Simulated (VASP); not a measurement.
# MoW4 (I4/mmm) in VASP: single point with PBE

Aim: the single point of MoW4 with PBE.

Everything below comes from runs of VASP 6.6.1. Logs are shortened: lines on timing, memory, paths and dates and some standing lists are left out, and cuts for length are marked.

## Step 1: The cell of the first run

It takes space group I4/mmm (No. 139, tetragonal). The conventional cell has a = 4.929 Å, b = 4.929 Å, c = 7.658 Å, α = 90.00°, β = 90.00°, γ = 90.00°. Mo (site symmetry 4/mmm) has 6 W at 2.46 to 2.55 Å within 3.3 Å. W (site symmetry 4mm) has 1 Mo at 2.55 Å and 5 W at 2.56 to 2.78 Å within 3.4 Å. Within 3.3 Å of W (site symmetry mmm) lie 2 Mo at 2.46 Å and 4 W at 2.78 Å.

The cell was generated, and may not be a known phase.

## Step 2: Single point, PBE

The input, INCAR:

```
PREC = Accurate
ENCUT = 500
EDIFF = 1E-6
ISMEAR = 0
SIGMA = 0.2
LREAL = F
LASPH = T
NELM = 120
ALGO = Normal
ISIF = 2
LWAVE = F
LCHARG = F
GGA = PE
NBANDS = 43
GGA_COMPAT = F
```

The input, KPOINTS:

```
regular mesh
0
Gamma
  5 5 5
```

The input, POSCAR:

```
MoW4
1.0
   -2.4642780153      2.4642780153      3.8291200548
    2.4642780153     -2.4642780153      3.8291200548
    2.4642780153      2.4642780153     -3.8291200548
Mo W
1 4
Direct
    0.0000000000      0.0000000000      0.0000000000
    0.3331406224      0.3331406224      0.0000000000
    0.6668593776      0.6668593776      0.0000000000
    0.5000000000      0.0000000000      0.5000000000
    0.0000000000      0.5000000000      0.5000000000
```

Potentials or basis: VASP PAW PBE potentials, release 64 (Mo_sv, W_sv).

Launch:

```sh
> cat potpaw_PBE.64/Mo_sv/POTCAR potpaw_PBE.64/W_sv/POTCAR > POTCAR
> mpirun -np 1 vasp_std > vasp.out
```

OUTCAR:

```text
PREC = Accurate
   ENCUT = 500
   EDIFF = 1E-6
   ISMEAR = 0
   LREAL = F
   LASPH = T
   NELM = 120
   ISIF = 2
   GGA = PE

 ion  position               nearest neighbor table
   1  0.000  0.000  0.000-   4 2.46   5 2.46   5 2.46   4 2.46   2 2.55   3 2.55
   2  0.333  0.333  0.000-   1 2.55   3 2.56   5 2.78   4 2.78   4 2.78   5 2.78
   3  0.667  0.667  0.000-   1 2.55   2 2.56   4 2.78   5 2.78   4 2.78   5 2.78
   4  0.500  0.000  0.500-   1 2.46   1 2.46   2 2.78   3 2.78   2 2.78   3 2.78   5 3.49   5 3.49
                             5 3.49   5 3.49
   5  0.000  0.500  0.500-   1 2.46   1 2.46   2 2.78   3 2.78   3 2.78   2 2.78   4 3.49   4 3.49
                             4 3.49   4 3.49

  LATTYP: Found a body centered tetragonal cell.
 ALAT       =     4.9285560306
 C/A-ratio  =     1.5538506739

  Lattice vectors:

 A1 = (  -2.4642780153,   2.4642780153,   3.8291200548)
 A2 = (   2.4642780153,  -2.4642780153,   3.8291200548)
 A3 = (   2.4642780153,   2.4642780153,  -3.8291200548)

Analysis of symmetry for initial positions (statically):
=====================================================================
 Subroutine PRICEL returns:
 Original cell was already a primitive cell.

 Routine SETGRP: Setting up the symmetry group for a
 body centered tetragonal supercell.

 Subroutine GETGRP returns: Found 16 space group operations
 (whereof 16 operations were pure point group operations)
 out of a pool of 16 trial point group operations.

The static configuration has the point symmetry D_4h.

Analysis of symmetry for dynamics (positions and initial velocities):
=====================================================================
 Subroutine PRICEL returns:
 Original cell was already a primitive cell.

 Routine SETGRP: Setting up the symmetry group for a
 body centered tetragonal supercell.

 Subroutine GETGRP returns: Found 16 space group operations
 (whereof 16 operations were pure point group operations)
 out of a pool of 16 trial point group operations.

The dynamic configuration has the point symmetry D_4h.

 Subroutine INISYM returns: Found 16 space group operations
 (whereof 16 operations are pure point group operations),
 and found     1 'primitive' translations

----------------------------------------------------------------------------------------

                                     Primitive cell

  volume of cell :      93.0119

  direct lattice vectors                    reciprocal lattice vectors
    -2.464278015  2.464278015  3.829120055     0.000000000  0.202899185  0.130578303
     2.464278015 -2.464278015  3.829120055     0.202899185  0.000000000  0.130578303
     2.464278015  2.464278015 -3.829120055     0.202899185  0.202899185  0.000000000

  length of vectors
     5.177595259  5.177595259  5.177595259     0.241285666  0.241285666  0.286942779

  position of ions in fractional coordinates (direct lattice)
     0.000000000  0.000000000  0.000000000
     0.333140622  0.333140622  0.000000000
     0.666859378  0.666859378  0.000000000
     0.500000000  0.000000000  0.500000000
     0.000000000  0.500000000  0.500000000

  ion indices of the primitive-cell ions
   primitive index   ion index
                 1           1
                 2           2
                 3           3
                 4           4
                 5           5

----------------------------------------------------------------------------------------

 KPOINTS: regular mesh

Automatic generation of k-mesh.
 Grid dimensions read from file:
 generate k-points for:    5    5    5

 Generating k-lattice:

  Cartesian coordinates                     Fractional coordinates (reciprocal lattice)
     0.000000000  0.040579837  0.026115661     0.200000000 -0.000000000  0.000000000
     0.040579837  0.000000000  0.026115661    -0.000000000  0.200000000  0.000000000
     0.040579837  0.040579837  0.000000000     0.000000000  0.000000000  0.200000000

  Length of vectors
     0.048257133  0.048257133  0.057388556

  Shift w.r.t. Gamma in fractional coordinates (k-lattice)
     0.000000000  0.000000000  0.000000000

 Subroutine IBZKPT returns following result:
 ===========================================

 Found     18 irreducible k-points:

 Following reciprocal coordinates:
            Coordinates               Weight
  0.000000  0.000000  0.000000      1.000000
  0.200000 -0.000000  0.000000      8.000000
  0.400000  0.000000  0.000000      8.000000
  0.200000  0.200000  0.000000      8.000000
  0.400000  0.200000  0.000000     16.000000
 -0.400000  0.200000  0.000000     16.000000
[... 10 lines left out ...]
 -0.400000  0.400000  0.400000      4.000000
 -0.400000 -0.400000  0.400000      2.000000
   k-points           NKPTS =     18   k-points in BZ     NKDIM =     18   number of bands    NBANDS=     43
   number of dos      NEDOS =    301   number of ions     NIONS =      5
   total plane-waves  NPLWV =  64000
   dimension x,y,z NGX =    40 NGY =   40 NGZ =   40
   dimension x,y,z NGXF=    80 NGYF=   80 NGZF=   80
   ions per type =               1   4
   NGX,Y,Z   is equivalent  to a cutoff of  12.84, 12.84, 12.84 a.u.
   NGXF,Y,Z  is equivalent  to a cutoff of  25.69, 25.69, 25.69 a.u.
 SYSTEM =  unknown system
   PREC   = accura    normal or accurate (medium, high low for compatibility)
   ISTART =      0    job   : 0-new  1-cont  2-samecut
   ICHARG =      2    charge: 1-file 2-atom 10-const
   ISPIN  =      1    spin polarized calculation?
   LNONCOLLINEAR =      F non collinear calculations
   LSORBIT =      F    spin-orbit coupling
   LASPH  =      T    aspherical Exc in radial PAW
   ENCUT  =  500.0 eV  36.75 Ry    6.06 a.u.   9.44  9.44  9.44*2*pi/ulx,y,z
   NELM   =    120;   NELMIN=  2; NELMDL= -5     # of ELM steps
   EDIFF  = 0.1E-05   stopping-criterion for ELM
   LREAL  =      F    real-space projection
   EDIFFG = 0.1E-04   stopping-criterion for IOM
   NSW    =      0    number of steps for IOM
   IBRION =     -1    ionic relax: 0-MD 1-quasi-New 2-CG
   NFREE  =      0    steps in history (QN), initial steepest desc. (CG)
   ISIF   =      2    stress and relaxation
   ISYM   =      2    0-nonsym 1-usesym 2-fastsym
   POTIM  = 0.5000    time-step for ionic-motion
   TEBEG  =    0.0;   TEEND  =   0.0 temperature during run
   PSTRESS=    0.0 pullay stress
   NELECT =      70.0000    total number of electrons
   NUPDOWN=      -1.0000    fix difference up-down
   EMIN   =  10.00;   EMAX   =-10.00  energy-range for DOS
   EFERMI =   0.00;   METHOD = LEGACY
   ISMEAR =     0;   SIGMA  =   0.20  broadening in eV -4-tet -1-fermi 0-gaus
   EFERMI_NEDOS =   21; number of points for ismear=-14 and -15
   IALGO  =     38    algorithm
   IMIX   =      4    mixing-type and parameters
     AMIX     =   0.40;   BMIX     =  1.00
     AMIX_MAG =   1.60;   BMIX_MAG =  1.00
  volume/ion in A,a.u.               =      18.60       125.54
  Fermi-wavevector in a.u.,A,eV,Ry     =   1.489114  2.814018 30.170396  2.217462
  Thomas-Fermi vector in A             =   2.602064
   LORBIT       =      0    0 simple, 1 ext, 2 COOP (PROOUT), +10 PAW based schemes
   GGA     = PE    functional components
   LHFCALC =     F    Hartree Fock is set to
   AEXX    =    0.0000 exact exchange contribution
   IVDW    =     0    specifies the selected vdW correction
   LEPSILON=     F    determine dielectric tensor
   LRPA    =     F    only Hartree local field effects (RPA)
 non-spin polarized calculation
 Gauss-broadening in eV      SIGMA  =   0.20
  energy-cutoff  :      500.00
  volume of cell :       93.01
 maximum number of plane-waves:      2382
 NGX is ok and might be reduce to    40

 number of electron      69.9999997 magnetization

 Free energy of the ion-electron system (eV)
  ---------------------------------------------------
  ext. energy  EPLUGINS =         0.00000000
  ---------------------------------------------------
  free energy    TOTEN  =       -55.60912709 eV

  energy without entropy =      -55.53957281  energy(sigma->0) =      -55.57434995

 E-fermi :   9.4011     XC(G=0): -12.5093

 val. band max:        9.3391211267   @ k =  -0.2000  -0.2000   0.2000
 cond. band min:       9.4482344528   @ k =   0.2000  -0.0000   0.0000
 fundamental gap:      0.1091133261
 Fermi energy:         9.4011357672

 k-point     1 :       0.0000    0.0000    0.0000
  band No.  band energies     occupation
      1     -64.8726      2.00000
      2     -64.7865      2.00000
      3     -64.7167      2.00000
      4     -64.7054      2.00000
      5     -51.2339      2.00000
      6     -29.4542      2.00000
[... 35 lines left out ...]
     42      12.4726      0.00000
     43      12.7879      0.00000

 k-point     2 :       0.2000   -0.0000    0.0000
  band No.  band energies     occupation
      1     -64.8693      2.00000
      2     -64.7868      2.00000
      3     -64.7174      2.00000
      4     -64.7077      2.00000
      5     -51.2354      2.00000
      6     -29.5270      2.00000
[... 35 lines left out ...]
     42      12.0038      0.00000
     43      12.1917      0.00000

 k-point     3 :       0.4000    0.0000    0.0000
  band No.  band energies     occupation
      1     -64.8637      2.00000
      2     -64.7872      2.00000
      3     -64.7194      2.00000
      4     -64.7108      2.00000
      5     -51.2378      2.00000
      6     -29.5869      2.00000
[... 35 lines left out ...]
     42      11.5608      0.00000
     43      11.6770      0.00000

 k-point     4 :       0.2000    0.2000    0.0000
  band No.  band energies     occupation
      1     -64.8657      2.00000
      2     -64.7871      2.00000
      3     -64.7179      2.00000
      4     -64.7105      2.00000
      5     -51.2369      2.00000
      6     -29.5906      2.00000
[... 587 lines left out ...]
     42      11.3368      0.00000
     43      12.8235      0.00000

 k-point    17 :      -0.4000    0.4000    0.4000
  band No.  band energies     occupation
      1     -64.8664      2.00000
      2     -64.7877      2.00000
      3     -64.7178      2.00000
      4     -64.7092      2.00000
      5     -51.2354      2.00000
      6     -29.5046      2.00000
[... 35 lines left out ...]
     42      11.7016      0.00000
     43      12.0240      0.00000

 k-point    18 :      -0.4000   -0.4000    0.4000
  band No.  band energies     occupation
      1     -64.8690      2.00000
      2     -64.7878      2.00000
      3     -64.7171      2.00000
      4     -64.7072      2.00000
      5     -51.2339      2.00000
      6     -29.4842      2.00000
[... 35 lines left out ...]
     42      11.1765      0.00000
     43      12.5483      0.00000

------------------------ aborting loop because EDIFF is reached ----------------------------------------

  FORCE on cell =-STRESS in cart. coord.  units (eV):
  Direction    XX          YY          ZZ          XY          YZ          ZX
  --------------------------------------------------------------------------------------
  -------------------------------------------------------------------------------------
  Total        0.5415713      0.5415713      0.6921263      0.0000000      0.0000000      0.0000000
  in kB        9.3288451      9.3288451     11.9222316      0.0000000      0.0000000      0.0000000
  external PRESSURE =      10.1933073 kB  Pullay stress =       0.0000000 kB

 VOLUME and BASIS-vectors are now :
 -----------------------------------------------------------------------------
  energy-cutoff  :      500.00
  volume of cell :       93.01
      direct lattice vectors                 reciprocal lattice vectors
    -2.464278015  2.464278015  3.829120055     0.000000000  0.202899185  0.130578303
     2.464278015 -2.464278015  3.829120055     0.202899185  0.000000000  0.130578303
     2.464278015  2.464278015 -3.829120055     0.202899185  0.202899185  0.000000000

 POSITION                                       TOTAL-FORCE (eV/Angst)
 -----------------------------------------------------------------------------------
      0.00000      0.00000      0.00000         0.000000      0.000000      0.000000
      0.00000      0.00000      2.55127         0.000000      0.000000      0.005868
      0.00000      0.00000      5.10697        -0.000000     -0.000000     -0.005868
      0.00000      2.46428      0.00000         0.000000      0.000000     -0.000000
      2.46428      0.00000      0.00000         0.000000      0.000000      0.000000
 -----------------------------------------------------------------------------------
    total drift:                               -0.000000     -0.000000      0.000000

  FREE ENERGIE OF THE ION-ELECTRON SYSTEM (eV)
  ---------------------------------------------------
  free  energy   TOTEN  =       -55.6091270855 eV

  energy  without entropy=      -55.5395728142  energy(sigma->0) =      -55.57434995
```

It took 59 s on 1 thread of Intel Xeon (Emerald Rapids), shared host; peak memory 0.26 GiB.

Results:

```yaml
Free_energy: -55.6091 eV
Pressure: 1.0 GPa
Largest_force: 0.006 eV/Å
Band_gap_on_the_k_mesh: zero (bands 35 and 36 overlap by 0.53 eV)
```

Forces in eV/Å, atoms in the order of the input:
```
Mo   0.000  0.000  0.000
W    0.000  0.000  0.006
W    0.000  0.000 -0.006
W    0.000  0.000  0.000
W    0.000  0.000  0.000
```

Caveat: spin-orbit coupling is left out, which moves the levels of the heavy elements.

The gap in the log of VASP goes by the Fermi energy; the results here count the filled bands.